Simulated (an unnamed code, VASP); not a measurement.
Two plane-wave programs on ZnO5

```
CELL_PARAMETERS angstrom
2.19308 -2.19317 0.00513
2.19308 2.19317 0.00513
-1.19264 0.00000 8.91777
ATOMIC_POSITIONS crystal
Zn 0.50000 0.50000 0.00000
O 0.98207 0.48167 0.43212
O 0.51833 0.01793 0.56788
O 0.01793 0.51833 0.56788
O 0.48167 0.98207 0.43212
O 0.00000 0.00000 0.00000
```

Alike in both runs: functional PBE; k mesh 12 × 12 × 6; occupations gaussian, width 0.01 eV; no spin polarisation.

The unnamed code relaxed the structure, and its values are those at the end. VASP's run is a single point on that final structure, the one shown.

|  | VASP | unnamed code |
| --- | --- | --- |
| version | VASP 6.6.1 | unnamed code |
| potentials or method | VASP PAW PBE potentials, release 64 (Zn, O) | scalar-relativistic, plane waves, PAW |
| plane-wave cutoff (eV) | 520 | 420 |
| valence electrons in the cell | 42 | 42 |

```tsv
	VASP	unnamed code	unnamed code less VASP
gap on the k mesh at the Fermi level (eV)	none	none	-
pressure (GPa)	1.9	0.0	-1.93
rms of the force components (eV/Å)	0.605	0.000	-0.6045
```

A gap of «none» marks a metal or a gap that the smearing closes.

Noted on VASP's run: the standard files for N, O and F lose accuracy on very short bonds.

Time and hardware:

- unnamed code: 11 min of wall time on 1 thread of an Intel Xeon Platinum 8488C (Sapphire Rapids), started by `dft run input.yaml --threads 1 --pin off --max-ram 2560MiB --backend cpu --events-out ev --progress --plain --runs-dir out`.

Each time is that of a single run on a shared host, so it is rough. The unnamed code's time covers its whole relaxation, of 26 steps. The unnamed code was a development build.
